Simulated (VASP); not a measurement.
# Zn4O (P3m1) in VASP: single point with r2SCAN

Aim: the single point of Zn4O with r2SCAN.

All numbers are computed with VASP 6.6.1; they aren't measurements. Logs are shortened: lines on timing, memory, paths and dates and some standing lists are left out, and cuts for length are marked.

## Step 1: The cell of the first run

Symmetry: P3m1, No. 156, trigonal system. The conventional cell has a = 3.040 Å, b = 3.040 Å, c = 9.037 Å, α = 90.00°, β = 90.00°, γ = 120.00°. Zn (site symmetry 3m) has 1 O at 1.92 Å within 2.5 Å. Zn (site symmetry 3m) has 3 O at 2.00 Å within 2.6 Å. Within 3.6 Å of Zn (site symmetry 3m) lie 12 Zn at 2.70 to 3.04 Å and 3 O at 3.56 Å. Zn (site symmetry 3m) has 12 Zn at 2.64 to 3.04 Å within 3.5 Å. Within 2.5 Å of O (site symmetry 3m) lie 4 Zn at 1.92 to 2.00 Å.

## Step 2: Single point, r2SCAN

POSCAR reads:

```
Zn4O
1.0
    3.0397018791      0.0000000000      0.0000000000
   -1.5198509396      2.6324590472      0.0000000000
    0.0000000000      0.0000000000      9.0370511697
Zn O
4 1
Direct
    0.6666666667      0.3333333333      0.0187892873
    0.0000000000      0.0000000000      0.6999552407
    0.3333333333      0.6666666667      0.4633961236
    0.0000000000      0.0000000000      0.2363102404
    0.6666666667      0.3333333333      0.8060677681
```

INCAR.step1 reads:

```
SYSTEM = Zn4O
PREC     = Accurate       ! precision mode
ENCUT    = 520            ! plane-wave cutoff, eV
ISMEAR   = 0              ! smearing method
SIGMA    = 0.1            ! smearing width, eV
LREAL    = .FALSE.        ! projectors in reciprocal space
LASPH    = .TRUE.         ! aspherical terms in the spheres
NELM     = 60             ! most SCF steps
NBANDS   = 35             ! bands
GGA      = PE             ! functional
ALGO     = Normal         ! electronic algorithm
EDIFF    = 1E-4           ! SCF threshold, eV
LWAVE    = .TRUE.         ! write WAVECAR
LCHARG   = .FALSE.        ! write CHGCAR
```

INCAR.step2 reads:

```
SYSTEM = Zn4O
PREC     = Accurate       ! precision mode
ENCUT    = 520            ! plane-wave cutoff, eV
EDIFF    = 1E-6           ! SCF threshold, eV
ISMEAR   = 0              ! smearing method
SIGMA    = 0.1            ! smearing width, eV
LREAL    = .FALSE.        ! projectors in reciprocal space
LASPH    = .TRUE.         ! aspherical terms in the spheres
NELM     = 60             ! most SCF steps
ALGO     = Normal         ! electronic algorithm
ISIF     = 2              ! what is computed and relaxed
LWAVE    = .FALSE.        ! write WAVECAR
LCHARG   = .TRUE.         ! write CHGCAR
METAGGA  = R2SCAN         ! meta-GGA
LMIXTAU  = .TRUE.       
LELF     = .TRUE.         ! ELF
LVHAR    = .TRUE.       
NBANDS   = 35             ! bands
ISTART   = 1
```

KPOINTS reads:

```
Automatic mesh
0
G
  12 12 4
  0 0 0
```

Potentials or basis: VASP PAW PBE potentials, release 64 (Zn, O).

Run with:

```console
cat potpaw_PBE.64/Zn/POTCAR potpaw_PBE.64/O/POTCAR > POTCAR
cp INCAR.step1 INCAR
mpirun -np 1 vasp_std > vasp.out
cp INCAR.step2 INCAR
mpirun -np 1 vasp_std > vasp.out
```

OUTCAR:

```text
SYSTEM = Zn4O
   PREC = Accurate
   ENCUT = 520
   EDIFF = 1E-6
   ISMEAR = 0
   LREAL = .FALSE.
   LASPH = .TRUE.
   NELM = 60
   ISIF = 2
   METAGGA = R2SCAN
   ISTART = 1

 ion  position               nearest neighbor table
   1  0.667  0.333  0.019-   5 1.92   4 2.64   4 2.64   4 2.64
   2  0.000  0.000  0.700-   5 2.00   5 2.00   5 2.00   3 2.77   3 2.77   3 2.77
   3  0.333  0.667  0.463-   4 2.70   4 2.70   4 2.70   2 2.77   2 2.77   2 2.77
   4  0.000  0.000  0.236-   1 2.64   1 2.64   1 2.64   3 2.70   3 2.70   3 2.70
   5  0.667  0.333  0.806-   1 1.92   2 2.00   2 2.00   2 2.00

  LATTYP: Found a hexagonal cell.
 ALAT       =     3.0397018791
 C/A-ratio  =     2.9730057516

  Lattice vectors:

 A1 = (   3.0397018791,   0.0000000000,   0.0000000000)
 A2 = (  -1.5198509396,   2.6324590472,   0.0000000000)
 A3 = (   0.0000000000,   0.0000000000,   9.0370511697)

Analysis of symmetry for initial positions (statically):
=====================================================================
 Subroutine PRICEL returns:
 Original cell was already a primitive cell.

 Routine SETGRP: Setting up the symmetry group for a
 hexagonal supercell.

 Subroutine GETGRP returns: Found  6 space group operations
 (whereof  6 operations were pure point group operations)
 out of a pool of 24 trial point group operations.

The static configuration has the point symmetry C_3v.

Analysis of symmetry for dynamics (positions and initial velocities):
=====================================================================
 Subroutine PRICEL returns:
 Original cell was already a primitive cell.

 Routine SETGRP: Setting up the symmetry group for a
 hexagonal supercell.

 Subroutine GETGRP returns: Found  6 space group operations
 (whereof  6 operations were pure point group operations)
 out of a pool of 24 trial point group operations.

The dynamic configuration has the point symmetry C_3v.

 Subroutine INISYM returns: Found  6 space group operations
 (whereof  6 operations are pure point group operations),
 and found     1 'primitive' translations

----------------------------------------------------------------------------------------

                                     Primitive cell

  volume of cell :      72.3135

  direct lattice vectors                    reciprocal lattice vectors
     3.039701879  0.000000000  0.000000000     0.328979630  0.189936478  0.000000000
[... 87 lines left out ...]
   LNONCOLLINEAR =      F non collinear calculations
   LSORBIT =      F    spin-orbit coupling
   LASPH  =      T    aspherical Exc in radial PAW
   ENCUT  =  520.0 eV  38.22 Ry    6.18 a.u.   5.65  5.65 16.80*2*pi/ulx,y,z
   NELM   =     60;   NELMIN=  2; NELMDL=  0     # of ELM steps
   EDIFF  = 0.1E-05   stopping-criterion for ELM
   LREAL  =      F    real-space projection
   EDIFFG = 0.1E-04   stopping-criterion for IOM
   NSW    =      0    number of steps for IOM
   IBRION =     -1    ionic relax: 0-MD 1-quasi-New 2-CG
   NFREE  =      0    steps in history (QN), initial steepest desc. (CG)
   ISIF   =      2    stress and relaxation
   ISYM   =      2    0-nonsym 1-usesym 2-fastsym
   POTIM  = 0.5000    time-step for ionic-motion
   TEBEG  =    0.0;   TEEND  =   0.0 temperature during run
   PSTRESS=    0.0 pullay stress
   NELECT =      54.0000    total number of electrons
   NUPDOWN=      -1.0000    fix difference up-down
   EMIN   =  10.00;   EMAX   =-10.00  energy-range for DOS
   EFERMI =   0.00;   METHOD = LEGACY
   ISMEAR =     0;   SIGMA  =   0.10  broadening in eV -4-tet -1-fermi 0-gaus
   EFERMI_NEDOS =   21; number of points for ismear=-14 and -15
   IALGO  =     38    algorithm
   IMIX   =      4    mixing-type and parameters
     AMIX     =   0.40;   BMIX     =  1.00
     AMIX_MAG =   1.60;   BMIX_MAG =  1.00
  volume/ion in A,a.u.               =      14.46        97.60
  Fermi-wavevector in a.u.,A,eV,Ry     =   1.485250  2.806716 30.014021  2.205968
  Thomas-Fermi vector in A             =   2.598685
   LORBIT       =      0    0 simple, 1 ext, 2 COOP (PROOUT), +10 PAW based schemes
   METAGGA = R2SCAN    functional components
   LHFCALC =     F    Hartree Fock is set to
   AEXX    =    0.0000 exact exchange contribution
   IVDW    =     0    specifies the selected vdW correction
   LEPSILON=     F    determine dielectric tensor
   LRPA    =     F    only Hartree local field effects (RPA)
 non-spin polarized calculation
 Gauss-broadening in eV      SIGMA  =   0.10
  energy-cutoff  :      520.00
  volume of cell :       72.31
 maximum number of plane-waves:      1971
 NGX is ok and might be reduce to    24

 number of electron      54.0000017 magnetization

 Free energy of the ion-electron system (eV)
  ---------------------------------------------------
  ext. energy  EPLUGINS =         0.00000000
  ---------------------------------------------------
  free energy    TOTEN  =       -44.01375878 eV

  energy without entropy =      -44.00899094  energy(sigma->0) =      -44.01137486

 E-fermi :   2.4949     XC(G=0): -12.0661

 val. band max:        2.4809733435   @ k =   0.4167   0.1667   0.5000
 cond. band min:       2.4958628348   @ k =  -0.0833   0.5000   0.2500
 fundamental gap:      0.0148894912
 Fermi energy:         2.4948522338

 k-point     1 :       0.0000    0.0000    0.0000
  band No.  band energies     occupation
      1     -17.9062      2.00000
      2      -7.1131      2.00000
      3      -6.3794      2.00000
      4      -5.7575      2.00000
      5      -5.5966      2.00000
      6      -5.4588      2.00000
[... 901 lines left out ...]
     34      13.4917      0.00000
     35      13.8571      0.00000

 [... further k-points ...]
[... 5 lines left out ...]
  --------------------------------------------------------------------------------------
  -------------------------------------------------------------------------------------
  Total       -1.6303134     -1.6303134     -1.8651584      0.0000000      0.0000000      0.0000000
  in kB      -36.1212138    -36.1212138    -41.3244373      0.0000000      0.0000000      0.0000000
  external PRESSURE =     -37.8556216 kB  Pullay stress =       0.0000000 kB

 VOLUME and BASIS-vectors are now :
 -----------------------------------------------------------------------------
  energy-cutoff  :      520.00
  volume of cell :       72.31
      direct lattice vectors                 reciprocal lattice vectors
     3.039701879  0.000000000  0.000000000     0.328979630  0.189936478  0.000000000
    -1.519850940  2.632459047  0.000000000     0.000000000  0.379872956  0.000000000
     0.000000000  0.000000000  9.037051170     0.000000000  0.000000000  0.110655565

 POSITION                                       TOTAL-FORCE (eV/Angst)
 -----------------------------------------------------------------------------------
      1.51985      0.87749      0.16980        -0.000000     -0.000000     -0.092460
      0.00000      0.00000      6.32553        -0.000000      0.000000      0.177025
     -0.00000      1.75497      4.18773         0.000000     -0.000000     -0.032745
      0.00000      0.00000      2.13555        -0.000000      0.000000     -0.032618
      1.51985      0.87749      7.28448        -0.000000      0.000000     -0.019202
 -----------------------------------------------------------------------------------
    total drift:                               -0.000012      0.000006     -0.008511

  FREE ENERGIE OF THE ION-ELECTRON SYSTEM (eV)
  ---------------------------------------------------
  free  energy   TOTEN  =       -44.0137587817 eV

  energy  without entropy=      -44.0089909363  energy(sigma->0) =      -44.01137486
```

OUTCAR.step1:

```text
SYSTEM = Zn4O
   PREC = Accurate
   ENCUT = 520
   ISMEAR = 0
   LREAL = .FALSE.
   LASPH = .TRUE.
   NELM = 60
[... 1145 lines left out ...]
     -0.00000      1.75497      4.18773         0.000000     -0.000000      0.003512
      0.00000      0.00000      2.13555         0.000000     -0.000000      0.005409
      1.51985      0.87749      7.28448         0.000000     -0.000000     -0.011383
 -----------------------------------------------------------------------------------
    total drift:                               -0.000001     -0.000000     -0.004596

  FREE ENERGIE OF THE ION-ELECTRON SYSTEM (eV)
  ---------------------------------------------------
  free  energy   TOTEN  =       -11.5458195919 eV

  energy  without entropy=      -11.5406008348  energy(sigma->0) =      -11.54321021
```

OSZICAR.step1:

```text
N       E                     dE             d eps       ncg     rms          rms(c)
DAV:   1     0.402950648830E+03    0.40295E+03   -0.26469E+04  4862   0.237E+03
DAV:   2     0.294060611557E+02   -0.37354E+03   -0.35760E+03  4918   0.449E+02
DAV:   3    -0.127210074498E+02   -0.42127E+02   -0.41602E+02  5124   0.147E+02
DAV:   4    -0.139391405093E+02   -0.12181E+01   -0.12145E+01  5549   0.251E+01
DAV:   5    -0.139461521370E+02   -0.70116E-02   -0.70107E-02  5254   0.172E+00    0.113E+01
DAV:   6    -0.114480480347E+02    0.24981E+01   -0.92910E+00  7962   0.535E+01    0.652E+00
DAV:   7    -0.115896195794E+02   -0.14157E+00   -0.24535E+00  5012   0.159E+01    0.474E+00
DAV:   8    -0.116018238546E+02   -0.12204E-01   -0.93379E-01  6319   0.252E+01    0.168E+00
DAV:   9    -0.115501210482E+02    0.51703E-01   -0.20543E-01  7182   0.104E+01    0.786E-01
DAV:  10    -0.115446809064E+02    0.54401E-02   -0.68462E-02  6403   0.299E+00    0.139E-01
DAV:  11    -0.115459120615E+02   -0.12312E-02   -0.12817E-02  5123   0.122E+00    0.131E-01
DAV:  12    -0.115458062043E+02    0.10586E-03   -0.71140E-04  5388   0.104E+00    0.433E-02
DAV:  13    -0.115458195919E+02   -0.13388E-04   -0.25530E-04  4124   0.208E-01
   1 F= -.11545820E+02 E0= -.11543210E+02  d E =-.521876E-02
```

Wall time 8.6 min (1 thread of AMD EPYC 7R13 (Zen 3), shared host); peak memory 0.25 GiB.

What came out:

* Free energy: -44.0138 eV
* Pressure: -3.8 GPa
* Largest force: 0.177 eV/Å
* Band gap on the k mesh: zero (bands 27 and 28 overlap by 1.06 eV)

Forces on the atoms (eV/Å):
```
Zn   0.000  0.000 -0.092
Zn   0.000  0.000  0.177
Zn   0.000  0.000 -0.033
Zn   0.000  0.000 -0.033
O    0.000  0.000 -0.019
```

Stress tensor (GPa, compression positive):
```
-3.61  0.00  0.00
 0.00 -3.61  0.00
 0.00  0.00 -4.13
```

Levels at points of the mesh, in eV from the Fermi level:
```
           k point  band 24  band 25  band 26  band 27  band 28  band 29  band 30  band 31
(0.00, 0.00, 0.00)    -4.31    -4.00    -1.95    -1.95     2.71     3.37     9.43    11.93
(0.50, 0.00, 0.00)    -3.25    -2.98    -2.81    -1.95    -0.13     1.67     2.45     5.37
(0.00, 0.00, 0.50)    -5.90    -1.95    -1.95    -1.95     0.49     6.14     6.97    12.11
(0.50, 0.00, 0.50)    -3.27    -2.98    -2.81    -1.50    -0.49     0.84     3.74     5.34
```

Caveat: the cell stands under tension; the PAW data sets were made with another functional, which shifts forces and pressure a little.
